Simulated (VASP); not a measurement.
**MnAs: single point with r2SCAN**

MnAs:

```
Mn As
1.0
     3.71000    0.00000    0.00000
    -1.85500    3.21295    0.00000
     0.00000    0.00000    5.69100
Mn As
2 2
Cartesian
  0.0000 0.0000 0.0000
  0.0000 0.0000 2.8455
  0.0000 2.1420 1.4227
  1.8550 1.0710 4.2683
```

```json
{
  "Program": "VASP 6.6.1",
  "Task": "single point",
  "Functional": "r2SCAN",
  "Potentials or basis": "VASP PAW PBE potentials, release 64 (Mn_pv, As)",
  "Cutoff": "520 eV",
  "k mesh": "7 × 7 × 4",
  "Occupations": "fermi-dirac, width 0.1 eV",
  "Spin": "collinear spin, antiferromagnetic start",
  "Starting moments": "[4.0, -4.0, 0.0, 0.0] μB",
  "Dipole correction": "no",
  "Further INCAR settings": "ALGO = Normal; EDIFF = 1e-06; NBANDS = 30"
}
```

* Pressure: -0.7 GPa
* Band gap on the k mesh: zero (filled and empty bands overlap)
* Net moment: 0.00 μB per cell
* Site moments: Mn +3.56, -3.56; As +0.00 μB
* Valence electrons inside the program's atomic spheres: Mn 11.56; As 2.86

Stress tensor (GPa, compression positive):
```
-1.11  0.00  0.00
 0.00 -1.11  0.00
 0.00  0.00  0.17
```

Levels at points of the mesh, in eV from the Fermi level:
Spin up:
```tsv
k point	band 14	band 15	band 16	band 17	band 18	band 19	band 20	band 21	band 22	band 23
(0.00, 0.00, 0.00)	-3.22	-0.87	-0.87	0.59	0.59	1.45	1.45	1.53	2.13	4.13
(0.00, 0.00, 0.50)	-3.01	-1.84	-1.84	-1.44	1.27	1.27	1.62	2.01	2.01	3.68
```
Spin down:
| k point | band 15 | band 16 | band 17 | band 18 | band 19 | band 20 | band 21 | band 22 |
| --- | --- | --- | --- | --- | --- | --- | --- | --- |
| (0.00, 0.00, 0.00) | -0.87 | -0.87 | 0.59 | 0.59 | 1.45 | 1.45 | 1.53 | 2.13 |
| (0.00, 0.00, 0.50) | -1.84 | -1.84 | -1.44 | 1.27 | 1.27 | 1.62 | 2.01 | 2.01 |

Run time: 3.9 min on 1 thread of Intel(R) Xeon(R) Platinum 8488C (Sapphire Rapids) (shared host), peak memory 0.25 GiB.

Caveat: the antiferromagnetic order is the one typed at the start, and another may lie lower; the PAW data sets were made with another functional, which shifts forces and pressure a little.
